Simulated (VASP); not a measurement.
# Si30B (a cell with a defect) in VASP: notebook

Si30B (a cell with a defect) is run at these levels: LDA, PBE; tasks: single point.

All numbers are computed with VASP 6.6.1; they aren't measurements. Logs are shortened: lines on timing, memory, paths and dates and some standing lists are left out, and cuts for length are marked.

## (1) The cell of the first run

The cell holds a defect, 31 atoms: a = 9.474 Å, b = 9.474 Å, c = 9.474 Å, α = 109.47°, β = 109.47°, γ = 109.47°.

## (2) Single point, LDA

Contents of INCAR:

```
SYSTEM = Si30B
ALGO     = Normal         ! electronic algorithm
EDIFF    = 1E-6           ! SCF threshold, eV
ENCUT    = 420            ! plane-wave cutoff, eV
GGA_COMPAT= .False.      
ISIF     = 2              ! what is computed and relaxed
ISMEAR   = -1             ! smearing method
LASPH    = .True.         ! aspherical terms in the spheres
LCHARG   = .False.        ! write CHGCAR
LREAL    = Auto         
LWAVE    = .False.        ! write WAVECAR
NBANDS   = 82             ! bands
NELECT   = 124.0        
NELM     = 120            ! most SCF steps
PREC     = Accurate       ! precision mode
SIGMA    = 0.01           ! smearing width, eV
```

Contents of KPOINTS:

```
Automatic mesh
0
Gamma
  1 1 1
  0.25 0.25 0.25
```

Contents of POSCAR:

```
Si30B
1.0
   -5.4697269700      5.4697269700      5.4697269700
    5.4697269700     -5.4697269700      5.4697269700
    5.4697269700      5.4697269700     -5.4697269700
Si B
30 1
Direct
   -0.0012526600      0.0014540800      0.2456232900
   -0.0010388300      0.2462127000      0.0015276500
    0.0034484100      0.4991064400      0.7490483200
    0.0037317200      0.7494812900      0.4987246400
    0.2485685900     -0.0021547100     -0.0025681100
    0.2517760800      0.2545573800      0.7514875700
    0.2518433600      0.7519998100      0.2544052500
    0.4963906900     -0.0032498100      0.7432656700
    0.5027395900      0.2714718200      0.4986485000
    0.5029127800      0.4991117700      0.2710239700
    0.4963084700      0.7436280800     -0.0040040900
    0.7498373300      0.0003729600      0.4986932400
    0.7533298400      0.2487209300      0.2483423500
    0.7498588700      0.4991056400     -0.0000502900
    0.7303618300      0.7267330200      0.7262730600
    0.0013652100      0.0007156000      0.4986076600
    0.0105139000      0.2601040100      0.2601038100
    0.0014857300      0.4991011500      0.0005537400
   -0.0024250400      0.7465183600      0.7460467300
    0.2534838200      0.0062929800      0.2521022100
    0.2535254400      0.2525501400      0.0059717200
    0.2490717000      0.4990701000      0.7376364500
    0.2495158800      0.7381030100      0.4990860300
    0.4997380600     -0.0025262700     -0.0030224300
    0.5001823000      0.2530708100      0.7453030300
    0.5000750200      0.7456725500      0.2525184600
    0.7462901100     -0.0080842300      0.7449145600
    0.7501626300      0.2516953600      0.4986395800
    0.7503750500      0.4991065300      0.2513251800
    0.7462156900      0.7451351400     -0.0086689600
    0.5564012000      0.4991043300      0.4986444800
```

Potentials or basis: VASP PAW LDA potentials, release 64 (Si, B).

Launch:

```
$ cat potpaw_LDA.64/Si/POTCAR potpaw_LDA.64/B/POTCAR > POTCAR
$ mpirun -np 1 vasp_std > vasp.out
```

OUTCAR:

```text
SYSTEM = Si30B
   EDIFF = 1E-6
   ENCUT = 420
   ISIF = 2
   ISMEAR = -1
   LASPH = .True.
   LREAL = Auto
   NELECT = 124.0
   NELM = 120
   PREC = Accurate

 ion  position               nearest neighbor table
   1  0.999  0.001  0.246-  17 2.37  20 2.38  16 2.39  30 2.41
   2  0.999  0.246  0.002-  17 2.37  21 2.38  18 2.39  27 2.41
   3  0.003  0.499  0.749-  22 2.37  28 2.37  19 2.37  18 2.39
   4  0.004  0.749  0.499-  23 2.37  19 2.37  29 2.37  16 2.39
   5  0.249  0.998  0.997-  21 2.37  20 2.37  19 2.38  24 2.38
   6  0.252  0.255  0.751-  22 2.37  25 2.38  16 2.39  21 2.41
[... 8 lines left out ...]
  15  0.730  0.727  0.726-  31 2.04  30 2.41  27 2.41  19 2.41
  16  0.001  0.001  0.499-  12 2.38   4 2.39   1 2.39   6 2.39
  17  0.011  0.260  0.260-  13 2.37   1 2.37   2 2.37
  18  0.001  0.499  0.001-  14 2.38   3 2.39   7 2.39   2 2.39
  19  0.998  0.747  0.746-   4 2.37   3 2.37   5 2.38  15 2.41
  20  0.253  0.006  0.252-   5 2.37   1 2.38   9 2.41   7 2.41
  21  0.254  0.253  0.006-   5 2.37   2 2.38  10 2.41   6 2.41
  22  0.249  0.499  0.738-   3 2.37   6 2.37  11 2.37
  23  0.250  0.738  0.499-   4 2.37   8 2.37   7 2.37
  24  0.500  0.997  0.997-   5 2.38  13 2.39   8 2.39  11 2.39
  25  0.500  0.253  0.745-  14 2.37   6 2.38   9 2.41   8 2.41
  26  0.500  0.746  0.253-  12 2.37   7 2.38  10 2.41  11 2.41
  27  0.746  0.992  0.745-  12 2.37   8 2.38  15 2.41   2 2.41
  28  0.750  0.252  0.499-  13 2.37   3 2.37  12 2.38   9 2.41
  29  0.750  0.499  0.251-  13 2.37   4 2.37  14 2.38  10 2.41
  30  0.746  0.745  0.991-  14 2.37  11 2.38  15 2.41   1 2.41
  31  0.556  0.499  0.499-  15 2.04   9 2.04  10 2.04

  LATTYP: Found a body centered cubic cell.
 ALAT       =    10.9394539400

  Lattice vectors:

 A1 = (  -5.4697269700,   5.4697269700,   5.4697269700)
 A2 = (   5.4697269700,  -5.4697269700,   5.4697269700)
 A3 = (   5.4697269700,   5.4697269700,  -5.4697269700)

Analysis of symmetry for initial positions (statically):
=====================================================================
 Subroutine PRICEL returns:
 Original cell was already a primitive cell.

 Routine SETGRP: Setting up the symmetry group for a
 body centered cubic supercell.

 Subroutine GETGRP returns: Found  1 space group operations
 (whereof  1 operations were pure point group operations)
 out of a pool of 48 trial point group operations.

The static configuration has the point symmetry C_1 .

Analysis of symmetry for dynamics (positions and initial velocities):
=====================================================================
 Subroutine PRICEL returns:
 Original cell was already a primitive cell.

 Routine SETGRP: Setting up the symmetry group for a
 body centered cubic supercell.

 Subroutine GETGRP returns: Found  1 space group operations
 (whereof  1 operations were pure point group operations)
 out of a pool of 48 trial point group operations.

The dynamic configuration has the point symmetry C_1 .

 Subroutine INISYM returns: Found  1 space group operations
 (whereof  1 operations are pure point group operations),
 and found     1 'primitive' translations

----------------------------------------------------------------------------------------

                                     Primitive cell

  volume of cell :     654.5713

  direct lattice vectors                    reciprocal lattice vectors
    -5.469726970  5.469726970  5.469726970     0.000000000  0.091412241  0.091412241
     5.469726970 -5.469726970  5.469726970     0.091412241  0.000000000  0.091412241
     5.469726970  5.469726970 -5.469726970     0.091412241  0.091412241  0.000000000

  length of vectors
     9.473845016  9.473845016  9.473845016     0.129276431  0.129276431  0.129276431

  position of ions in fractional coordinates (direct lattice)
     0.998747340  0.001454080  0.245623290
     0.998961170  0.246212700  0.001527650
     0.003448410  0.499106440  0.749048320
     0.003731720  0.749481290  0.498724640
     0.248568590  0.997845290  0.997431890
     0.251776080  0.254557380  0.751487570
[... 23 lines left out ...]
     0.746215690  0.745135140  0.991331040
     0.556401200  0.499104330  0.498644480

  ion indices of the primitive-cell ions
   primitive index   ion index
                 1           1
                 2           2
                 3           3
                 4           4
                 5           5
                 6           6
[... 23 lines left out ...]
                30          30
                31          31

----------------------------------------------------------------------------------------

 KPOINTS: Automatic mesh

Automatic generation of k-mesh.
 Grid dimensions read from file:
 generate k-points for:    1    1    1

 Generating k-lattice:

  Cartesian coordinates                     Fractional coordinates (reciprocal lattice)
     0.000000000  0.091412241  0.091412241     1.000000000  0.000000000  0.000000000
     0.091412241  0.000000000  0.091412241     0.000000000  1.000000000  0.000000000
     0.091412241  0.091412241  0.000000000     0.000000000  0.000000000  1.000000000

  Length of vectors
     0.129276431  0.129276431  0.129276431

  Shift w.r.t. Gamma in fractional coordinates (k-lattice)
     0.250000000  0.250000000  0.250000000

 Subroutine IBZKPT returns following result:
 ===========================================

 Found      1 irreducible k-points:

 Following reciprocal coordinates:
            Coordinates               Weight
  0.250000  0.250000  0.250000      2.000000
   k-points           NKPTS =      1   k-points in BZ     NKDIM =      1   number of bands    NBANDS=     82
   number of dos      NEDOS =    301   number of ions     NIONS =     31
   total plane-waves  NPLWV = 262144
   dimension x,y,z NGX =    64 NGY =   64 NGZ =   64
   dimension x,y,z NGXF=   128 NGYF=  128 NGZF=  128
   ions per type =              30   1
   NGX,Y,Z   is equivalent  to a cutoff of  11.23, 11.23, 11.23 a.u.
   NGXF,Y,Z  is equivalent  to a cutoff of  22.46, 22.46, 22.46 a.u.
 SYSTEM =  Si30B
   PREC   = accura    normal or accurate (medium, high low for compatibility)
   ISTART =      0    job   : 0-new  1-cont  2-samecut
   ICHARG =      2    charge: 1-file 2-atom 10-const
   ISPIN  =      1    spin polarized calculation?
   LNONCOLLINEAR =      F non collinear calculations
   LSORBIT =      F    spin-orbit coupling
   LASPH  =      T    aspherical Exc in radial PAW
   ENCUT  =  420.0 eV  30.87 Ry    5.56 a.u.  15.83 15.83 15.83*2*pi/ulx,y,z
   NELM   =    120;   NELMIN=  2; NELMDL= -5     # of ELM steps
   EDIFF  = 0.1E-05   stopping-criterion for ELM
   LREAL  =      T    real-space projection
   EDIFFG = 0.1E-04   stopping-criterion for IOM
   NSW    =      0    number of steps for IOM
   IBRION =     -1    ionic relax: 0-MD 1-quasi-New 2-CG
   NFREE  =      0    steps in history (QN), initial steepest desc. (CG)
   ISIF   =      2    stress and relaxation
   ISYM   =      2    0-nonsym 1-usesym 2-fastsym
   POTIM  = 0.5000    time-step for ionic-motion
   TEBEG  =    0.0;   TEEND  =   0.0 temperature during run
   PSTRESS=    0.0 pullay stress
   NELECT =     124.0000    total number of electrons
   NUPDOWN=      -1.0000    fix difference up-down
   EMIN   =  10.00;   EMAX   =-10.00  energy-range for DOS
   EFERMI =   0.00;   METHOD = LEGACY
   ISMEAR =    -1;   SIGMA  =   0.01  broadening in eV -4-tet -1-fermi 0-gaus
   EFERMI_NEDOS =   21; number of points for ismear=-14 and -15
   IALGO  =     38    algorithm
   IMIX   =      4    mixing-type and parameters
     AMIX     =   0.40;   BMIX     =  1.00
     AMIX_MAG =   1.60;   BMIX_MAG =  1.00
  volume/ion in A,a.u.               =      21.12       142.49
  Fermi-wavevector in a.u.,A,eV,Ry     =   0.940221  1.776759 12.027750  0.884015
  Thomas-Fermi vector in A             =   2.067611
   LORBIT       =      0    0 simple, 1 ext, 2 COOP (PROOUT), +10 PAW based schemes
   GGA     = CA    functional components
   LHFCALC =     F    Hartree Fock is set to
   AEXX    =    0.0000 exact exchange contribution
   IVDW    =     0    specifies the selected vdW correction
   LEPSILON=     F    determine dielectric tensor
   LRPA    =     F    only Hartree local field effects (RPA)
 non-spin polarized calculation
  energy-cutoff  :      420.00
  volume of cell :      654.57
 maximum number of plane-waves:     12788
 NGX is ok and might be reduce to    64
   NGX = 31   NGY = 31   NGZ = 31

 number of electron     123.9999999 magnetization

 Free energy of the ion-electron system (eV)
  ---------------------------------------------------
  ext. energy  EPLUGINS =         0.00000000
  ---------------------------------------------------
  free energy    TOTEN  =      -173.65526949 eV

  energy without entropy =     -173.62755100  energy(sigma->0) =     -173.64141024

 E-fermi :   5.6089     XC(G=0):  -9.3731

 val. band max:        5.6083690694   @ k =   0.2500   0.2500   0.2500
 cond. band min:       5.6094097178   @ k =   0.2500   0.2500   0.2500
 fundamental gap:      0.0010406484
 Fermi energy:         5.6088888617

 k-point     1 :       0.2500    0.2500    0.2500
  band No.  band energies     occupation
      1      -5.9289      2.00000
      2      -5.8632      2.00000
      3      -5.8625      2.00000
      4      -5.5652      2.00000
      5      -4.0988      2.00000
      6      -4.0530      2.00000
[... 66 lines left out ...]
     73       6.7472      0.00000
     74       6.8301      0.00000
 [bands above 74 left out]

------------------------ aborting loop because EDIFF is reached ----------------------------------------

  FORCE on cell =-STRESS in cart. coord.  units (eV):
  Direction    XX          YY          ZZ          XY          YZ          ZX
  --------------------------------------------------------------------------------------
  -------------------------------------------------------------------------------------
  Total      -11.1991663    -11.3732944    -11.1871550     -1.7852365      1.7717081     -1.6129388
  in kB      -27.4119127    -27.8381215    -27.3825130     -4.3696778      4.3365646     -3.9479490
  external PRESSURE =     -27.5441824 kB  Pullay stress =       0.0000000 kB

 VOLUME and BASIS-vectors are now :
 -----------------------------------------------------------------------------
  energy-cutoff  :      420.00
  volume of cell :      654.57
      direct lattice vectors                 reciprocal lattice vectors
    -5.469726970  5.469726970  5.469726970     0.000000000  0.091412241  0.091412241
     5.469726970 -5.469726970  5.469726970     0.091412241  0.000000000  0.091412241
     5.469726970  5.469726970 -5.469726970     0.091412241  0.091412241  0.000000000

 POSITION                                       TOTAL-FORCE (eV/Angst)
 -----------------------------------------------------------------------------------
     -4.11143      6.79841      4.12734        -0.000243      0.012271      0.003925
     -4.10897      4.12568      6.80241        -0.001806      0.002685      0.012699
      6.80820      1.38598     -1.34825         0.004120     -0.016940     -0.004626
      6.80693     -1.35116      1.39198         0.004783     -0.005001     -0.016152
      9.55402      1.35734      1.36186         0.000249     -0.002839     -0.003111
      4.12564      4.09522     -1.34093        -0.014694      0.000591      0.004304
[... 23 lines left out ...]
      5.41640      5.42822      2.73497        -0.002868      0.000390     -0.014640
      2.41405      3.04085      3.04588        -0.038808      0.039176      0.038624
 -----------------------------------------------------------------------------------
    total drift:                                0.002741      0.002940     -0.000787

  FREE ENERGIE OF THE ION-ELECTRON SYSTEM (eV)
  ---------------------------------------------------
  free  energy   TOTEN  =      -173.6552694864 eV

  energy  without entropy=     -173.6275509992  energy(sigma->0) =     -173.64141024
```

It took 2.2 min on 1 thread of Intel Xeon 8481C, shared host; peak memory 0.41 GiB.

Results:

```yaml
Free_energy: -173.6553 eV
Largest_force: 0.116 eV/Å
```

Forces in eV/Å, atoms in the order of the input:
```
Si   0.000  0.012  0.004
Si  -0.002  0.003  0.013
Si   0.004 -0.017 -0.005
Si   0.005 -0.005 -0.016
Si   0.000 -0.003 -0.003
Si  -0.015  0.001  0.004
Si  -0.013  0.003  0.002
Si  -0.004  0.013  0.001
Si   0.013 -0.013  0.048
Si   0.014  0.048 -0.014
Si  -0.004  0.001  0.014
Si   0.003 -0.003 -0.002
Si   0.015 -0.005 -0.005
Si   0.004 -0.002 -0.002
Si  -0.049 -0.013 -0.013
Si   0.004 -0.004  0.001
Si  -0.067 -0.066 -0.068
Si   0.005  0.002 -0.004
Si  -0.014  0.008  0.008
Si  -0.001 -0.015  0.003
Si   0.000  0.004 -0.016
Si   0.066  0.069 -0.066
Si   0.067 -0.065  0.068
Si  -0.001 -0.004 -0.004
Si   0.015  0.001  0.003
Si   0.016  0.003  0.000
Si  -0.004 -0.015  0.000
Si  -0.008  0.008  0.014
Si  -0.008  0.014  0.008
Si  -0.003  0.000 -0.015
B   -0.039  0.039  0.039
```

Levels at points of the mesh, in eV from the Fermi level:
```csv
k point,band 60,band 61,band 62,band 63,band 64,band 65
"(0.25, 0.25, 0.25)",-1.18,-1.18,0.00,0.00,0.11,0.90
```

Caveat: the k points lie up to 0.81 Å⁻¹ apart, too coarse for converged energies, forces and pressures; the cell carries a net charge on a neutralising background, which shifts energy and pressure; the cell is charged against a uniform background, so pressure and absolute levels hang on convention.

## (3) Single point, PBE

Contents of INCAR:

```
SYSTEM = Si30B
PREC     = Accurate       ! precision mode
ENCUT    = 420            ! plane-wave cutoff, eV
EDIFF    = 1E-6           ! SCF threshold, eV
ISMEAR   = -1             ! smearing method
SIGMA    = 0.01           ! smearing width, eV
LREAL    = Auto         
LASPH    = .TRUE.         ! aspherical terms in the spheres
NELM     = 120            ! most SCF steps
ALGO     = Normal         ! electronic algorithm
ISIF     = 2              ! what is computed and relaxed
LWAVE    = .FALSE.        ! write WAVECAR
LCHARG   = .TRUE.         ! write CHGCAR
GGA      = PE             ! functional
LELF     = .TRUE.         ! ELF
LVHAR    = .TRUE.       
NELECT   = 124.0        
NBANDS   = 82             ! bands
GGA_COMPAT= .FALSE.
```

KPOINTS is that of step 2.

Contents of POSCAR:

```
Si30B
1.0
   -5.4697269700      5.4697269700      5.4697269700
    5.4697269700     -5.4697269700      5.4697269700
    5.4697269700      5.4697269700     -5.4697269700
Si B
30 1
Direct
    0.0049962587      0.0064199504      0.2528184564
    0.0050900658      0.2532334275      0.0065265386
    0.0009277782      0.4992608573      0.7465030951
    0.0011968927      0.7467472553      0.4992747892
    0.2517107944      0.0009791374      0.0010008000
    0.2514160324      0.2528214689      0.7455963816
    0.2513108665      0.7457317613      0.2527388265
    0.4978328885     -0.0077814031      0.7458364684
    0.5018136217      0.2618304835      0.4992634314
    0.5021319348      0.4996405138      0.2610880681
    0.4978000033      0.7459214158     -0.0079692559
    0.7501080341     -0.0021041760      0.4992428024
    0.7537520928      0.2520623132      0.2520399348
    0.7499539954      0.4992388192     -0.0024854311
    0.7403861017      0.7379941003      0.7374717661
    0.0016480745     -0.0018765122      0.4992259971
    0.0210118762      0.2717874699      0.2717194477
    0.0016650823      0.4994504371     -0.0019909901
   -0.0021617652      0.7497111577      0.7495836747
    0.2553370813      0.0022795475      0.2550479983
    0.2552469171      0.2550039829      0.0022146863
    0.2484748166      0.4993101459      0.7268040412
    0.2486398913      0.7269033022      0.4992672159
    0.5029581415      0.0007114039      0.0005920801
    0.4995650262      0.2464332891      0.7434413390
    0.4996122762      0.7439220330      0.2464908694
    0.7524640351     -0.0031841199      0.7520825893
    0.7471073674      0.2489776667      0.4992568761
    0.7474979104      0.4993950157      0.2489358149
    0.7521975656      0.7519587229     -0.0037983816
    0.1955088042      0.4993296122      0.4992682449
```

Potentials or basis: VASP PAW PBE potentials, release 64 (Si, B).

Launch:

```
$ cat potpaw_PBE.64/Si/POTCAR potpaw_PBE.64/B/POTCAR > POTCAR
$ mpirun -np 1 vasp_std > vasp.out
```

Wall time 2.6 min (1 thread of Intel Xeon (Emerald Rapids), shared host); peak memory 0.52 GiB.

It converged, with:

| Property | Result |
| --- | --- |
| Free energy | -157.6238 eV |
| Largest force | 0.027 eV/Å |

Forces on the atoms (eV/Å):
```
Si   0.003  0.001  0.007
Si   0.001  0.007  0.002
Si   0.001 -0.009 -0.001
Si   0.001 -0.003 -0.010
Si   0.013 -0.003 -0.001
Si   0.000 -0.002  0.006
Si  -0.002  0.009 -0.001
Si  -0.010  0.002  0.000
Si  -0.017  0.016 -0.012
Si  -0.010 -0.008  0.011
Si  -0.007 -0.001  0.001
Si   0.002 -0.001 -0.015
Si   0.008 -0.001 -0.001
Si   0.001 -0.012  0.000
Si   0.004  0.013  0.010
Si   0.000  0.002  0.000
Si  -0.017 -0.007 -0.007
Si   0.001 -0.001  0.000
Si  -0.014  0.005  0.005
Si   0.000 -0.012 -0.003
Si  -0.001 -0.003 -0.010
Si   0.006  0.018 -0.005
Si   0.006 -0.005  0.017
Si  -0.001 -0.001 -0.001
Si   0.014  0.000 -0.004
Si   0.010 -0.005  0.001
Si   0.006 -0.012  0.000
Si  -0.004  0.003  0.021
Si  -0.006  0.016  0.006
Si   0.006  0.001 -0.010
B    0.008 -0.008 -0.007
```

Levels at points of the mesh, in eV from the Fermi level:
| k point | band 59 | band 60 | band 61 | band 62 | band 63 | band 64 | band 65 | band 66 |
| --- | --- | --- | --- | --- | --- | --- | --- | --- |
| (0.25, 0.25, 0.25) | -1.22 | -1.20 | -1.20 | 0.00 | 0.00 | 0.14 | 0.98 | 0.98 |

Caveat: the k points lie up to 0.81 Å⁻¹ apart, too coarse for converged energies, forces and pressures; the cell carries a net charge on a neutralising background, which shifts energy and pressure; the cell is charged against a uniform background, so pressure and absolute levels hang on convention.
